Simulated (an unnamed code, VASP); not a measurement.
## Pt in VASP and in the unnamed code

POSCAR

```
Pt
1.0
    0.0000000000      2.0557950000      1.8600050000
    2.0557950000      0.0000000000      1.8600050000
    2.0557950000      2.0557950000      0.0000000000
Pt
1
Direct
    0.0000000000      0.0000000000      0.0000000000
```

The input INCAR.step1:

```
SYSTEM = Pt
PREC = Accurate
ENCUT = 520
ISMEAR = 0
SIGMA = 0.15
LREAL = .FALSE.
LASPH = .TRUE.
NELM = 80
NBANDS = 11
GGA = PE
ALGO = Normal
EDIFF = 1E-4
LWAVE = .TRUE.
LCHARG = .FALSE.
```

The input INCAR.step2:

```
SYSTEM = Pt
PREC = Accurate
ENCUT = 520
EDIFF = 1E-6
ISMEAR = 0
SIGMA = 0.15
LREAL = .FALSE.
LASPH = .TRUE.
NELM = 80
ALGO = Normal
ISIF = 2
LWAVE = .FALSE.
LCHARG = .TRUE.
METAGGA = R2SCAN
LMIXTAU = .TRUE.
LELF = .TRUE.
LVHAR = .TRUE.
NBANDS = 11
ISTART = 1
```

The input KPOINTS:

```
regular mesh
0
G
  20 20 20
  0 0 0
```

Input for the unnamed code:

```yaml
crystal:
  lattice:
    - [0.0, 2.055795, 1.860005]
    - [2.055795, 0.0, 1.860005]
    - [2.055795, 2.055795, 0.0]
  atoms:
    - { symbol: Pt, position: [0.0, 0.0, 0.0] }
basis:
  ecutwfc: 500
kpoints:
  mp_grid: { grid: [20, 20, 20] }
hamiltonian:
  xc: r2scan
scf:
  occupations: { method: gaussian, width: 0.15 }
output:
  forces: true
  stress: true
  eigenvalues: true
```

Change from the starting cell: strain +0.050 along x and y, -0.050 along z, atoms carried along.

Alike in both runs: task single point; functional r2SCAN; k mesh 20 × 20 × 20; occupations gaussian, width 0.15 eV; no spin polarisation.

|  | VASP | unnamed code |
| --- | --- | --- |
| version | VASP 6.6.1 | unnamed code |
| potentials or method | VASP PAW PBE potentials, release 64 (Pt) | scalar-relativistic, plane waves, PAW |
| plane-wave cutoff (eV) | 520 | 500 |
| valence electrons in the cell | 10 | 18 |

```csv
,VASP,unnamed code,unnamed code less VASP
gap on the k mesh at the Fermi level (eV),none,none,-
pressure (GPa),-5.6,-6.2,-0.57
"traceless stress, the component that is largest in VASP (GPa)",2.81,2.74,-0.065
```

VASP's potentials were made for PBE, not for r2SCAN. A gap of «none» marks a metal or a gap that the smearing closes. The functional is the same, so the differences come from potentials, cutoffs and numerics. VASP's potentials hold 10 valence electrons a cell and the unnamed code's 18, so a difference there can come from the potentials and not from the codes.

Spin-orbit coupling is off throughout.

How long it took:

|  | VASP | unnamed code |
| --- | --- | --- |
| wall time | not given | 14 s |
| run on | 1 core | 1 thread |
| processor | Intel Xeon Platinum 8488C (Sapphire Rapids) | Intel Xeon Platinum 8259CL (Skylake/Cascade Lake) |
| launch command | `mpirun -np 1 vasp_std > vasp.out` | `dft run input.yaml --threads 1 --pin off --max-ram 2560MiB --backend cpu --events-out ev --progress --plain --runs-dir out` |

Each time is that of a single run on a shared host, so it is rough. A run may also have computed things that aren't shown. The unnamed code was a development build.
